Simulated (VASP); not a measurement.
# Y2CF2 in VASP: relaxation of the atoms with PBE+D3(BJ)

Aim: the relaxation of the atoms of Y2CF2 with PBE+D3(BJ).

Program: VASP 6.6.1. These are calculated values, not measurements. Logs are shortened: lines on timing, memory, paths and dates and some standing lists are left out, and cuts for length are marked.

### 1 The cell of the first run

The cell holds a slab with vacuum, 5 atoms: a = 3.554 Å, b = 3.554 Å, c = 25.094 Å, α = 90.00°, β = 90.00°, γ = 120.00°.

### 2 Relaxation of the atoms, PBE+D3(BJ)

INCAR

```
PREC     = Accurate       # precision mode
ENCUT    = 520            # plane-wave cutoff, eV
EDIFF    = 1E-7           # SCF threshold, eV
ISMEAR   = 0              # smearing method
SIGMA    = 0.05           # smearing width, eV
LREAL    = False          # projectors in reciprocal space
LASPH    = True           # aspherical terms in the spheres
NELM     = 120            # most SCF steps
ALGO     = Normal         # electronic algorithm
ISIF     = 2              # what is computed and relaxed
LWAVE    = False          # write WAVECAR
LCHARG   = False          # write CHGCAR
LDIPOL   = True         
IDIPOL   = 3            
DIPOL    = 0.5 0.5 0.500
GGA      = PE             # functional
IVDW     = 12             # dispersion correction
IBRION   = 2              # ionic algorithm
NSW      = 60             # ionic steps
EDIFFG   = -0.04          # ionic threshold
GGA_COMPAT= False        
NELMIN   = 4            
NELMDL   = -8
```

KPOINTS

```
Automatic mesh
0
Gamma
  9 9 1
```

POSCAR

```
Y2CF2
1.0
    3.5537983442      0.0000000000      0.0000000000
   -1.7768991721      3.0776796460      0.0000000000
    0.0000000000      0.0000000000     25.0939285063
Y C F
2 1 2
Direct
    0.3333333333      0.6666666667      0.5546351235
    0.6666666667      0.3333333333      0.4453648507
    0.0000000000      0.0000000000      0.4999991015
    0.6666666667      0.3333333333      0.6014972308
    0.3333333333      0.6666666667      0.3985027692
```

Potentials or basis: VASP PAW PBE potentials, release 64 (Y_sv, C, F).

Command:

```sh
$ cat potpaw_PBE.64/Y_sv/POTCAR potpaw_PBE.64/C/POTCAR potpaw_PBE.64/F/POTCAR > POTCAR
$ mpirun -np 1 vasp_std > vasp.out
```

OUTCAR:

```text
PREC = Accurate
   ENCUT = 520
   EDIFF = 1E-7
   ISMEAR = 0
   LREAL = False
   LASPH = True
   NELM = 120
   ISIF = 2
   GGA = PE
   IVDW = 12
   IBRION = 2
   NSW = 60
   EDIFFG = -0.04
   NELMIN = 4
   NELMDL = -8
 IVDW          = 12

 ion  position               nearest neighbor table
   1  0.333  0.667  0.555-   4 2.36   4 2.36   4 2.36   3 2.47   3 2.47   3 2.47   2 3.42   2 3.42
                             2 3.42
   2  0.667  0.333  0.445-   5 2.36   5 2.36   5 2.36   3 2.47   3 2.47   3 2.47   1 3.42   1 3.42
                             1 3.42
   3  0.000  0.000  0.500-   2 2.47   2 2.47   2 2.47   1 2.47   1 2.47   1 2.47
   4  0.667  0.333  0.601-   1 2.36   1 2.36   1 2.36
   5  0.333  0.667  0.399-   2 2.36   2 2.36   2 2.36

  LATTYP: Found a hexagonal cell.
 ALAT       =     3.5537983442
 C/A-ratio  =     7.0611571271

  Lattice vectors:

 A1 = (   3.5537983442,   0.0000000000,   0.0000000000)
 A2 = (  -1.7768991721,   3.0776796460,   0.0000000000)
 A3 = (   0.0000000000,   0.0000000000,  25.0939285063)

Analysis of symmetry for initial positions (statically):
=====================================================================
 Subroutine PRICEL returns:
 Original cell was already a primitive cell.

 Routine SETGRP: Setting up the symmetry group for a
 hexagonal supercell.

 Subroutine GETGRP returns: Found 12 space group operations
 (whereof 12 operations were pure point group operations)
 out of a pool of 24 trial point group operations.

The static configuration has the point symmetry D_3d.

Analysis of symmetry for dynamics (positions and initial velocities):
=====================================================================
 Subroutine PRICEL returns:
 Original cell was already a primitive cell.

 Routine SETGRP: Setting up the symmetry group for a
 hexagonal supercell.

 Subroutine GETGRP returns: Found 12 space group operations
 (whereof 12 operations were pure point group operations)
 out of a pool of 24 trial point group operations.

The dynamic configuration has the point symmetry D_3d.

 Subroutine INISYM returns: Found 12 space group operations
 (whereof 12 operations are pure point group operations),
 and found     1 'primitive' translations

----------------------------------------------------------------------------------------

                                     Primitive cell

  volume of cell :     274.4637

  direct lattice vectors                    reciprocal lattice vectors
     3.553798344  0.000000000  0.000000000     0.281389067  0.162460054  0.000000000
    -1.776899172  3.077679646  0.000000000     0.000000000  0.324920107  0.000000000
     0.000000000  0.000000000 25.093928506     0.000000000  0.000000000  0.039850277

  length of vectors
     3.553798344  3.553798344 25.093928506     0.324920107  0.324920107  0.039850277

  position of ions in fractional coordinates (direct lattice)
     0.333333333  0.666666667  0.554635123
     0.666666667  0.333333333  0.445364851
     0.000000000  0.000000000  0.499999102
     0.666666667  0.333333333  0.601497231
     0.333333333  0.666666667  0.398502769

  ion indices of the primitive-cell ions
   primitive index   ion index
                 1           1
                 2           2
                 3           3
                 4           4
                 5           5

----------------------------------------------------------------------------------------

 KPOINTS: Automatic mesh

Automatic generation of k-mesh.
 Grid dimensions read from file:
 generate k-points for:    9    9    1

 Generating k-lattice:

  Cartesian coordinates                     Fractional coordinates (reciprocal lattice)
     0.031265452  0.018051117  0.000000000     0.111111111  0.000000000  0.000000000
     0.000000000  0.036102234  0.000000000     0.000000000  0.111111111  0.000000000
     0.000000000  0.000000000  0.039850277     0.000000000  0.000000000  1.000000000

  Length of vectors
     0.036102234  0.036102234  0.039850277

  Shift w.r.t. Gamma in fractional coordinates (k-lattice)
     0.000000000  0.000000000  0.000000000

 Subroutine IBZKPT returns following result:
 ===========================================

 Found     12 irreducible k-points:

 Following reciprocal coordinates:
            Coordinates               Weight
  0.000000  0.000000  0.000000      1.000000
  0.111111  0.000000  0.000000      6.000000
  0.222222  0.000000  0.000000      6.000000
  0.333333 -0.000000  0.000000      6.000000
  0.444444  0.000000  0.000000      6.000000
  0.111111  0.111111  0.000000      6.000000
  0.222222  0.111111  0.000000     12.000000
  0.333333  0.111111  0.000000     12.000000
  0.444444  0.111111  0.000000      6.000000
  0.222222  0.222222  0.000000      6.000000
  0.333333  0.222222  0.000000     12.000000
  0.333333  0.333333  0.000000      2.000000
   k-points           NKPTS =     12   k-points in BZ     NKDIM =     12   number of bands    NBANDS=     24
   number of dos      NEDOS =    301   number of ions     NIONS =      5
   total plane-waves  NPLWV = 150528
   dimension x,y,z NGX =    28 NGY =   28 NGZ =  192
   dimension x,y,z NGXF=    56 NGYF=   56 NGZF=  384
   ions per type =               2   1   2
   NGX,Y,Z   is equivalent  to a cutoff of  13.10, 13.10, 12.72 a.u.
   NGXF,Y,Z  is equivalent  to a cutoff of  26.20, 26.20, 25.44 a.u.
 SYSTEM =  unknown system
   PREC   = accura    normal or accurate (medium, high low for compatibility)
   ISTART =      0    job   : 0-new  1-cont  2-samecut
   ICHARG =      2    charge: 1-file 2-atom 10-const
   ISPIN  =      1    spin polarized calculation?
   LNONCOLLINEAR =      F non collinear calculations
   LSORBIT =      F    spin-orbit coupling
   LASPH  =      T    aspherical Exc in radial PAW
   ENCUT  =  520.0 eV  38.22 Ry    6.18 a.u.   6.61  6.61 46.66*2*pi/ulx,y,z
   NELM   =    120;   NELMIN=  4; NELMDL= -8     # of ELM steps
   EDIFF  = 0.1E-06   stopping-criterion for ELM
   LREAL  =      F    real-space projection
   EDIFFG = -.4E-01   stopping-criterion for IOM
   NSW    =     60    number of steps for IOM
   IBRION =      2    ionic relax: 0-MD 1-quasi-New 2-CG
   NFREE  =      1    steps in history (QN), initial steepest desc. (CG)
   ISIF   =      2    stress and relaxation
   ISYM   =      2    0-nonsym 1-usesym 2-fastsym
   POTIM  = 0.5000    time-step for ionic-motion
   TEBEG  =    0.0;   TEEND  =   0.0 temperature during run
   PSTRESS=    0.0 pullay stress
   NELECT =      40.0000    total number of electrons
   NUPDOWN=      -1.0000    fix difference up-down
   EMIN   =  10.00;   EMAX   =-10.00  energy-range for DOS
   EFERMI =   0.00;   METHOD = LEGACY
   ISMEAR =     0;   SIGMA  =   0.05  broadening in eV -4-tet -1-fermi 0-gaus
   EFERMI_NEDOS =   21; number of points for ismear=-14 and -15
   IALGO  =     38    algorithm
   IMIX   =      4    mixing-type and parameters
     AMIX     =   0.40;   BMIX     =  1.00
     AMIX_MAG =   1.60;   BMIX_MAG =  1.00
  volume/ion in A,a.u.               =      54.89       370.43
  Fermi-wavevector in a.u.,A,eV,Ry     =   0.861522  1.628041 10.098526  0.742221
  Thomas-Fermi vector in A             =   1.979189
   LORBIT       =      0    0 simple, 1 ext, 2 COOP (PROOUT), +10 PAW based schemes
   GGA     = PE    functional components
   LHFCALC =     F    Hartree Fock is set to
   AEXX    =    0.0000 exact exchange contribution
   IVDW    =    12    specifies the selected vdW correction
   LEPSILON=     F    determine dielectric tensor
   LRPA    =     F    only Hartree local field effects (RPA)
 conjugate gradient relaxation of ions
 non-spin polarized calculation
 Gauss-broadening in eV      SIGMA  =   0.05
  energy-cutoff  :      520.00
  volume of cell :      274.46
 maximum number of plane-waves:      7463
 NGX is ok and might be reduce to    28
   NGX = 13   NGY = 13   NGZ = 93

 number of electron      39.9999992 magnetization

 dipolmoment           0.000000      0.000000      0.000095 electrons x Angstroem

 Free energy of the ion-electron system (eV)
  ---------------------------------------------------
  ext. energy  EPLUGINS =         0.00000000
  ---------------------------------------------------
  free energy    TOTEN  =       -37.72816689 eV

  energy without entropy =      -37.72816689  energy(sigma->0) =      -37.72816689

 E-fermi :  -1.8923     XC(G=0):  -3.2645

 val. band max:       -2.1513746728   @ k =   0.0000   0.0000   0.0000
 cond. band min:      -0.9981755329   @ k =   0.4444   0.0000   0.0000
 fundamental gap:      1.1531991398
 Fermi energy:        -1.8922572001

 k-point     1 :       0.0000    0.0000    0.0000
  band No.  band energies     occupation
      1     -43.6478      2.00000
      2     -43.5882      2.00000
      3     -26.5686      2.00000
      4     -26.5475      2.00000
      5     -23.6540      2.00000
      6     -23.4373      2.00000
[... 16 lines left out ...]
     23       1.0229      0.00000
     24       1.0621      0.00000

 k-point     2 :       0.1111    0.0000    0.0000
  band No.  band energies     occupation
      1     -43.6390      2.00000
      2     -43.5826      2.00000
      3     -26.5764      2.00000
      4     -26.5644      2.00000
      5     -23.7679      2.00000
      6     -23.4780      2.00000
[... 16 lines left out ...]
     23       1.0639      0.00000
     24       1.2591      0.00000

 k-point     3 :       0.2222    0.0000    0.0000
  band No.  band energies     occupation
      1     -43.6163      2.00000
      2     -43.5689      2.00000
      3     -26.6103      2.00000
      4     -26.6034      2.00000
      5     -23.9029      2.00000
      6     -23.5419      2.00000
[... 16 lines left out ...]
     23       1.5628      0.00000
     24       1.7094      0.00000
[... 190 lines left out ...]
 k-point    11 :       0.3333    0.2222    0.0000
  band No.  band energies     occupation
      1     -43.5590      2.00000
      2     -43.5454      2.00000
      3     -26.7034      2.00000
      4     -26.6914      2.00000
      5     -23.8798      2.00000
      6     -23.7779      2.00000
[... 16 lines left out ...]
     23       2.4225      0.00000
     24       2.5841      0.00000

 k-point    12 :       0.3333    0.3333    0.0000
  band No.  band energies     occupation
      1     -43.5492      2.00000
      2     -43.5479      2.00000
      3     -26.7026      2.00000
      4     -26.7011      2.00000
      5     -23.9262      2.00000
      6     -23.7300      2.00000
[... 16 lines left out ...]
     23       1.8415      0.00000
     24       2.5192      0.00000

------------------------ aborting loop because EDIFF is reached ----------------------------------------

 vacuum level on the upper side and lower side of the slab       (xc-potential included)        -0.119        -0.121

 Edisp (eV)   -0.76286

 E8    (eV) :    -0.3646

  FORCE on cell =-STRESS in cart. coord.  units (eV):
  Direction    XX          YY          ZZ          XY          YZ          ZX
  --------------------------------------------------------------------------------------
  -------------------------------------------------------------------------------------
  Total      -0.04714    -0.04714    -0.11323     0.00000     0.00000    -0.00000
  in kB      -0.27520    -0.27520    -0.66099     0.00000     0.00000    -0.00000
  external pressure =       -0.40 kB  Pullay stress =        0.00 kB

 VOLUME and BASIS-vectors are now :
 -----------------------------------------------------------------------------
  energy-cutoff  :      520.00
  volume of cell :      274.46
      direct lattice vectors                 reciprocal lattice vectors
     3.553798344  0.000000000  0.000000000     0.281389067  0.162460054  0.000000000
    -1.776899172  3.077679646  0.000000000     0.000000000  0.324920107  0.000000000
     0.000000000  0.000000000 25.093928506     0.000000000  0.000000000  0.039850277

 POSITION                                       TOTAL-FORCE (eV/Angst)
 -----------------------------------------------------------------------------------
     -0.00000      2.05179     13.91797        -0.000000     -0.000000     -0.008769
      1.77690      1.02589     11.17595        -0.000000      0.000000      0.008769
      0.00000      0.00000     12.54694        -0.000000      0.000000      0.000000
      1.77690      1.02589     15.09393        -0.000000      0.000000      0.000848
     -0.00000      2.05179     10.00000         0.000000     -0.000000     -0.000848
 -----------------------------------------------------------------------------------
    total drift:                                0.000000     -0.000000      0.015554

  FREE ENERGIE OF THE ION-ELECTRON SYSTEM (eV)
  ---------------------------------------------------
  free  energy   TOTEN  =       -38.4910309785 eV

  energy  without entropy=      -38.4910309785  energy(sigma->0) =      -38.49103098

 reached required accuracy - stopping structural energy minimisation

 vacuum level on the upper side and lower side of the slab         2.061         2.060
```

It took 5.6 min on 1 thread of AMD EPYC 7R13, shared host; peak memory 0.41 GiB.

Results:

```yaml
Free_energy: -38.4910 eV
Largest_force_after_relaxing: 0.009 eV/Å
Band_gap_on_the_k_mesh: 1.15 eV (least direct gap 1.32 eV)
Dispersion_energy_per_atom: -0.153 eV
```

Forces in eV/Å, atoms in the order of the input:
```
Y    0.000  0.000 -0.009
Y    0.000  0.000  0.009
C    0.000  0.000  0.000
F    0.000  0.000  0.001
F    0.000  0.000 -0.001
```

Final structure:
```
Y C F
1.0
     3.55380    0.00000    0.00000
    -1.77690    3.07768    0.00000
     0.00000    0.00000   25.09393
Y C F
2 1 2
Direct
  0.33333 0.66667 0.55464
  0.66667 0.33333 0.44536
  0.00000 0.00000 0.50000
  0.66667 0.33333 0.60150
  0.33333 0.66667 0.39850
```

Caveat: the relaxation stopped at its first step, so nothing moved.
